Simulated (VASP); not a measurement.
Set up this calculation in VASP 6.6.1, as the native input.

| Item | Value |
| --- | --- |
| Task | electric field gradients |
| Functional | PBE |
| Potentials or basis | VASP PAW PBE potentials, release 64 (Si, Sn_d, Ge_d) |
| Cutoff | 410 eV |
| k mesh | 12 × 12 × 12 |
| Occupations | fermi-dirac, width 0.15 eV |
| Spin | no spin polarisation |
| Dipole correction | no |
| Further INCAR settings | ALGO = Normal; EDIFF = 1e-08; NBANDS = 26 |

The structure of Si2SnGe lies in POSCAR:

```
Si2SnGe
1.0
    2.0648443741      1.1921384552      6.7625369372
   -2.0648443741      1.1921384552      6.7625369372
    0.0000000000     -2.3842769105      6.7625369372
Si Sn Ge
2 1 1
Direct
    0.0051991860      0.0051991860      0.0051991860
    0.4952971914      0.4952971914      0.4952971914
    0.6246938723      0.6246938723      0.6246938723
    0.1248097503      0.1248097503      0.1248097503
```

These files were run (other wordings do the same):

INCAR

```
ALGO = Normal
EDIFF = 1E-8
ENCUT = 410
GGA = PE
GGA_COMPAT = False
ISIF = 2
ISMEAR = -1
LASPH = True
LCHARG = False
LEFG = True
LREAL = False
LWAVE = False
NBANDS = 26
NELM = 120
PREC = Accurate
SIGMA = 0.15
```

KPOINTS

```
k-points
0
Gamma
  12 12 12
```

Potentials or basis: VASP PAW PBE potentials, release 64 (Si, Sn_d, Ge_d).

The run is started by

```sh
$ cat potpaw_PBE.64/Si/POTCAR potpaw_PBE.64/Sn_d/POTCAR potpaw_PBE.64/Ge_d/POTCAR > POTCAR
$ mpirun -np 1 vasp_std > vasp.out
```

It gave:

```
Pressure                                : -0.2 GPa
Largest force                           : 0.004 eV/Å
Band gap on the k mesh                  : zero (bands 18 and 19 overlap by 0.02 eV)
Largest electric field gradient by atom : Si +5.0, -5.6; Sn +21.6; Ge -21.9 V/Å²
```

Caveat: semilocal functionals underestimate gaps, and a narrow one can read as zero; without QUAD_EFG the Cq values of the log hold for a quadrupole moment of 1 mb, not for the nuclei; spin-orbit coupling is left out, which moves the levels of the heavy elements.

It took 22 min on 1 thread of Oxide Virtual Turin-like Processor, with other jobs on the host, peak memory 0.53 GiB.
